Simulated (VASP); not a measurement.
# BaGa2H2 (P-3m1) in VASP: a series of runs, part 2 of 3

VASP 6.6.1.

### 3 Single point, LDA

This run uses another cell than the first one, of 15.43 Å³/atom.

Contents of INCAR:

```
SYSTEM = BaGa2H2
PREC = Accurate ; ENCUT = 520
EDIFF = 1E-7 ; ISMEAR = -1
SIGMA = 0.1 ; LREAL = .FALSE.
LASPH = .TRUE. ; NELM = 80
ALGO = Normal ; ISIF = 2
LWAVE = .FALSE. ; LCHARG = .FALSE.
NBANDS = 27
```

Contents of KPOINTS:

```
Automatic mesh
0
G
  5 5 4
  0 0 0
```

Contents of POSCAR:

```
BaGa2H2
1.0
    4.3972994144      0.0000000000      0.0000000000
   -2.1986497072      3.8081730009      0.0000000000
    0.0000000000      0.0000000000      4.6084702641
Ba Ga H
1 2 2
Direct
    0.0000000000      0.0000000000      0.0000000000
    0.3333333333      0.6666666667      0.4694527287
    0.6666666667      0.3333333333      0.5305472713
    0.3333333333      0.6666666667      0.1069174708
    0.6666666667      0.3333333333      0.8930825292
```

Potentials or basis: VASP PAW LDA potentials, release 64 (Ba_sv, Ga_d, H).

The run is started by

```bash
$ cat potpaw_LDA.64/Ba_sv/POTCAR potpaw_LDA.64/Ga_d/POTCAR potpaw_LDA.64/H/POTCAR > POTCAR
$ mpirun -np 1 vasp_std > vasp.out
```

OUTCAR:

```text
SYSTEM = BaGa2H2
   PREC = Accurate
   ENCUT = 520
   EDIFF = 1E-7
   ISMEAR = -1
   LREAL = .FALSE.
   LASPH = .TRUE.
   NELM = 80
   ISIF = 2

 ion  position               nearest neighbor table
   1  0.000  0.000  0.000-   4 2.59   5 2.59   4 2.59   5 2.59   5 2.59   4 2.59   2 3.34   3 3.34
                             2 3.34   3 3.34   2 3.34   3 3.34   3 3.52   2 3.52   2 3.52   3 3.52
   2  0.333  0.667  0.469-   4 1.67   3 2.55   3 2.55   3 2.55   1 3.34   1 3.34   1 3.34   1 3.52
                             1 3.52   1 3.52
   3  0.667  0.333  0.531-   5 1.67   2 2.55   2 2.55   2 2.55   1 3.34   1 3.34   1 3.34   1 3.52
                             1 3.52   1 3.52
   4  0.333  0.667  0.107-   2 1.67   1 2.59   1 2.59   1 2.59
   5  0.667  0.333  0.893-   3 1.67   1 2.59   1 2.59   1 2.59

  LATTYP: Found a hexagonal cell.
 ALAT       =     4.3972994144
 C/A-ratio  =     1.0480228499

  Lattice vectors:

 A1 = (   4.3972994144,   0.0000000000,   0.0000000000)
 A2 = (  -2.1986497072,   3.8081730009,   0.0000000000)
 A3 = (   0.0000000000,   0.0000000000,   4.6084702641)

Analysis of symmetry for initial positions (statically):
=====================================================================
 Subroutine PRICEL returns:
 Original cell was already a primitive cell.

 Routine SETGRP: Setting up the symmetry group for a
 hexagonal supercell.

 Subroutine GETGRP returns: Found 12 space group operations
 (whereof 12 operations were pure point group operations)
 out of a pool of 24 trial point group operations.

The static configuration has the point symmetry D_3d.

Analysis of symmetry for dynamics (positions and initial velocities):
=====================================================================
 Subroutine PRICEL returns:
 Original cell was already a primitive cell.

 Routine SETGRP: Setting up the symmetry group for a
 hexagonal supercell.

 Subroutine GETGRP returns: Found 12 space group operations
 (whereof 12 operations were pure point group operations)
 out of a pool of 24 trial point group operations.

The dynamic configuration has the point symmetry D_3d.

 Subroutine INISYM returns: Found 12 space group operations
 (whereof 12 operations are pure point group operations),
 and found     1 'primitive' translations

----------------------------------------------------------------------------------------

                                     Primitive cell

  volume of cell :      77.1720

  direct lattice vectors                    reciprocal lattice vectors
     4.397299414  0.000000000  0.000000000     0.227412306  0.131296556  0.000000000
    -2.198649707  3.808173001  0.000000000     0.000000000  0.262593112  0.000000000
     0.000000000  0.000000000  4.608470264     0.000000000  0.000000000  0.216991744

  length of vectors
     4.397299414  4.397299414  4.608470264     0.262593112  0.262593112  0.216991744

  position of ions in fractional coordinates (direct lattice)
     0.000000000  0.000000000  0.000000000
     0.333333333  0.666666667  0.469452729
     0.666666667  0.333333333  0.530547271
     0.333333333  0.666666667  0.106917471
     0.666666667  0.333333333  0.893082529

  ion indices of the primitive-cell ions
   primitive index   ion index
                 1           1
[... 28 lines left out ...]

 Found     17 irreducible k-points:

 Following reciprocal coordinates:
            Coordinates               Weight
  0.000000  0.000000  0.000000      1.000000
  0.200000 -0.000000  0.000000      6.000000
  0.400000  0.000000  0.000000      6.000000
  0.200000  0.200000  0.000000      6.000000
  0.400000  0.200000  0.000000      6.000000
  0.000000  0.000000  0.250000      2.000000
[... 9 lines left out ...]
  0.200000  0.200000  0.500000      6.000000
  0.400000  0.200000  0.500000      6.000000
   k-points           NKPTS =     17   k-points in BZ     NKDIM =     17   number of bands    NBANDS=     27
   number of dos      NEDOS =    301   number of ions     NIONS =      5
   total plane-waves  NPLWV =  46656
   dimension x,y,z NGX =    36 NGY =   36 NGZ =   36
   dimension x,y,z NGXF=    72 NGYF=   72 NGZF=   72
   ions per type =               1   2   2
   NGX,Y,Z   is equivalent  to a cutoff of  13.61, 13.61, 12.99 a.u.
   NGXF,Y,Z  is equivalent  to a cutoff of  27.22, 27.22, 25.97 a.u.
 SYSTEM =  BaGa2H2
   PREC   = accura    normal or accurate (medium, high low for compatibility)
   ISTART =      0    job   : 0-new  1-cont  2-samecut
   ICHARG =      2    charge: 1-file 2-atom 10-const
   ISPIN  =      1    spin polarized calculation?
   LNONCOLLINEAR =      F non collinear calculations
   LSORBIT =      F    spin-orbit coupling
   LASPH  =      T    aspherical Exc in radial PAW
   ENCUT  =  520.0 eV  38.22 Ry    6.18 a.u.   8.18  8.18  8.57*2*pi/ulx,y,z
   NELM   =     80;   NELMIN=  2; NELMDL= -5     # of ELM steps
   EDIFF  = 0.1E-06   stopping-criterion for ELM
   LREAL  =      F    real-space projection
   EDIFFG = 0.1E-05   stopping-criterion for IOM
   NSW    =      0    number of steps for IOM
   IBRION =     -1    ionic relax: 0-MD 1-quasi-New 2-CG
   NFREE  =      0    steps in history (QN), initial steepest desc. (CG)
   ISIF   =      2    stress and relaxation
   ISYM   =      2    0-nonsym 1-usesym 2-fastsym
   POTIM  = 0.5000    time-step for ionic-motion
   TEBEG  =    0.0;   TEEND  =   0.0 temperature during run
   PSTRESS=    0.0 pullay stress
   NELECT =      38.0000    total number of electrons
   NUPDOWN=      -1.0000    fix difference up-down
   EMIN   =  10.00;   EMAX   =-10.00  energy-range for DOS
   EFERMI =   0.00;   METHOD = LEGACY
   ISMEAR =    -1;   SIGMA  =   0.10  broadening in eV -4-tet -1-fermi 0-gaus
   EFERMI_NEDOS =   21; number of points for ismear=-14 and -15
   IALGO  =     38    algorithm
   IMIX   =      4    mixing-type and parameters
     AMIX     =   0.40;   BMIX     =  1.00
     AMIX_MAG =   1.60;   BMIX_MAG =  1.00
  volume/ion in A,a.u.               =      15.43       104.16
  Fermi-wavevector in a.u.,A,eV,Ry     =   1.292755  2.442953 22.738264  1.671215
  Thomas-Fermi vector in A             =   2.424443
   LORBIT       =      0    0 simple, 1 ext, 2 COOP (PROOUT), +10 PAW based schemes
   GGA     = CA    functional components
   LHFCALC =     F    Hartree Fock is set to
   AEXX    =    0.0000 exact exchange contribution
   IVDW    =     0    specifies the selected vdW correction
   LEPSILON=     F    determine dielectric tensor
   LRPA    =     F    only Hartree local field effects (RPA)
 non-spin polarized calculation
  energy-cutoff  :      520.00
  volume of cell :       77.17
 maximum number of plane-waves:      2099
 NGX is ok and might be reduce to    36

 number of electron      38.0000005 magnetization

 Free energy of the ion-electron system (eV)
  ---------------------------------------------------
  ext. energy  EPLUGINS =         0.00000000
  ---------------------------------------------------
  free energy    TOTEN  =       -18.89571464 eV

  energy without entropy =      -18.88315916  energy(sigma->0) =      -18.88943690

 E-fermi :   4.0250     XC(G=0): -10.6147

 val. band max:        3.8165826077   @ k =   0.0000   0.0000   0.2500
 cond. band min:       4.0578295300   @ k =   0.4000   0.0000   0.0000
 fundamental gap:      0.2412469223
 Fermi energy:         4.0250187328

 k-point     1 :       0.0000    0.0000    0.0000
  band No.  band energies     occupation
      1     -23.2510      2.00000
      2     -10.8076      2.00000
      3     -10.6665      2.00000
      4     -10.6665      2.00000
      5     -10.6634      2.00000
      6     -10.6634      2.00000
[... 499 lines left out ...]
     26      10.7903      0.00000
     27      11.3753      0.00000

------------------------ aborting loop because EDIFF is reached ----------------------------------------

  FORCE on cell =-STRESS in cart. coord.  units (eV):
  Direction    XX          YY          ZZ          XY          YZ          ZX
  --------------------------------------------------------------------------------------
  -------------------------------------------------------------------------------------
  Total        1.3781169      1.3781169      1.3131417      0.0000000      0.0000000      0.0000000
  in kB       28.6112697     28.6112697     27.2623109      0.0000000      0.0000000      0.0000000
  external PRESSURE =      28.1616167 kB  Pullay stress =       0.0000000 kB

 VOLUME and BASIS-vectors are now :
 -----------------------------------------------------------------------------
  energy-cutoff  :      520.00
  volume of cell :       77.17
      direct lattice vectors                 reciprocal lattice vectors
     4.397299414  0.000000000  0.000000000     0.227412306  0.131296556  0.000000000
    -2.198649707  3.808173001  0.000000000     0.000000000  0.262593112  0.000000000
     0.000000000  0.000000000  4.608470264     0.000000000  0.000000000  0.216991744

 POSITION                                       TOTAL-FORCE (eV/Angst)
 -----------------------------------------------------------------------------------
      0.00000      0.00000      0.00000         0.000000      0.000000     -0.000000
     -0.00000      2.53878      2.16346        -0.000000      0.000000      0.013005
      2.19865      1.26939      2.44501         0.000000     -0.000000     -0.013005
     -0.00000      2.53878      0.49273         0.000000      0.000000      0.010783
      2.19865      1.26939      4.11574         0.000000      0.000000     -0.010783
 -----------------------------------------------------------------------------------
    total drift:                                0.000000      0.000000      0.000000

  FREE ENERGIE OF THE ION-ELECTRON SYSTEM (eV)
  ---------------------------------------------------
  free  energy   TOTEN  =       -18.8957146448 eV

  energy  without entropy=      -18.8831591592  energy(sigma->0) =      -18.88943690
```

OSZICAR:

```text
N       E                     dE             d eps       ncg     rms          rms(c)
DAV:   1     0.299439049324E+03    0.29944E+03   -0.18510E+04   943   0.213E+03
DAV:   2     0.151985956902E+02   -0.28424E+03   -0.27397E+03   974   0.481E+02
DAV:   3    -0.184922992066E+02   -0.33691E+02   -0.33333E+02  1089   0.134E+02
DAV:   4    -0.196491652298E+02   -0.11569E+01   -0.11529E+01  1338   0.242E+01
DAV:   5    -0.196762426200E+02   -0.27077E-01   -0.27059E-01  1201   0.317E+00    0.712E+00
DAV:   6    -0.190486338702E+02    0.62761E+00   -0.72248E-01  1493   0.115E+01    0.388E+00
DAV:   7    -0.188941834834E+02    0.15445E+00   -0.69983E-01  1280   0.469E+00    0.869E-01
DAV:   8    -0.188962658916E+02   -0.20824E-02   -0.92194E-02  1031   0.243E+00    0.377E-01
DAV:   9    -0.188957123309E+02    0.55356E-03   -0.66878E-03  1406   0.508E-01    0.858E-02
DAV:  10    -0.188957130373E+02   -0.70645E-06   -0.36585E-04  1020   0.121E-01    0.157E-02
DAV:  11    -0.188957150312E+02   -0.19939E-05   -0.22323E-05  1512   0.252E-02    0.829E-03
DAV:  12    -0.188957146297E+02    0.40157E-06   -0.25765E-06  1019   0.108E-02    0.985E-04
DAV:  13    -0.188957146448E+02   -0.15178E-07   -0.54595E-07  1066   0.322E-03
   1 F= -.18895715E+02 E0= -.18889437E+02  d E =-.125555E-01
```

Wall time 17 s (1 thread of Intel Xeon 6975P-C (Granite Rapids), shared host); peak memory 0.19 GiB.

What came out:

- Free energy: -18.8957 eV
- Pressure: 2.8 GPa
- Largest force: 0.013 eV/Å
- Band gap on the k mesh: zero (bands 19 and 20 overlap by 0.55 eV)

Forces on the atoms (eV/Å):
```
Ba   0.000  0.000  0.000
Ga   0.000  0.000  0.013
Ga   0.000  0.000 -0.013
H    0.000  0.000  0.011
H    0.000  0.000 -0.011
```

Caveat: spin-orbit coupling is left out, which moves the levels of the heavy elements.

### 4 Single point, LDA

This run uses another cell than the first one, of 14.93 Å³/atom.

Contents of INCAR:

```
SYSTEM = BaGa2H2
PREC     = Accurate       ! precision mode
ENCUT    = 520            ! plane-wave cutoff, eV
EDIFF    = 1E-7           ! SCF threshold, eV
ISMEAR   = -1             ! smearing method
SIGMA    = 0.1            ! smearing width, eV
LREAL    = .FALSE.        ! projectors in reciprocal space
LASPH    = .TRUE.         ! aspherical terms in the spheres
NELM     = 100            ! most SCF steps
ALGO     = Normal         ! electronic algorithm
ISIF     = 2              ! what is computed and relaxed
LWAVE    = .FALSE.        ! write WAVECAR
LCHARG   = .TRUE.         ! write CHGCAR
LELF     = .TRUE.         ! ELF
LVHAR    = .TRUE.       
NBANDS   = 27             ! bands
```

Contents of KPOINTS:

```
regular mesh
0
G
  5 5 4
  0 0 0
```

Contents of POSCAR:

```
BaGa2H2
1.0
    4.3701355468      0.0000000000      0.0000000000
   -2.1850677734      3.7846484015      0.0000000000
    0.0000000000      0.0000000000      4.5147817898
Ba Ga H
1 2 2
Direct
    0.0000000000      0.0000000000      0.0000000000
    0.3333333333      0.6666666667      0.4697646202
    0.6666666667      0.3333333333      0.5302353798
    0.3333333333      0.6666666667      0.1002837146
    0.6666666667      0.3333333333      0.8997162854
```

The run is started by

```bash
$ cat potpaw_LDA.64/Ba_sv/POTCAR potpaw_LDA.64/Ga_d/POTCAR potpaw_LDA.64/H/POTCAR > POTCAR
$ mpirun -np 1 vasp_std > vasp.out
```

Run time: 19 s. Hardware: 1 thread of Intel Xeon 6975P-C (Granite Rapids), shared host; peak memory 0.19 GiB.

It converged, with:

| Item | Value |
| --- | --- |
| Free energy | -18.8346 eV |
| Pressure | 4.9 GPa |
| Largest force | 0.014 eV/Å |
| Band gap on the k mesh | zero (bands 19 and 20 overlap by 0.56 eV) |

Forces on the atoms (eV/Å):
```
Ba   0.000  0.000  0.000
Ga   0.000  0.000  0.014
Ga   0.000  0.000 -0.014
H    0.000  0.000  0.011
H    0.000  0.000 -0.011
```

Stress tensor (GPa, compression positive):
```
4.98 0.00 0.00
0.00 4.98 0.00
0.00 0.00 4.87
```

Levels at points of the mesh, in eV from the Fermi level:
```csv
k point,band 17,band 18,band 19,band 20,band 21,band 22
"(0.00, 0.00, 0.00)",-3.15,-0.67,-0.67,0.75,4.31,4.35
"(0.00, 0.00, 0.50)",-2.12,0.60,0.60,0.76,1.44,1.44
```

Caveat: the cell stands under pressure; spin-orbit coupling is left out, which moves the levels of the heavy elements.

[end of part 2 of 3]

The gap in the log of VASP goes by the Fermi energy; the results here count the filled bands.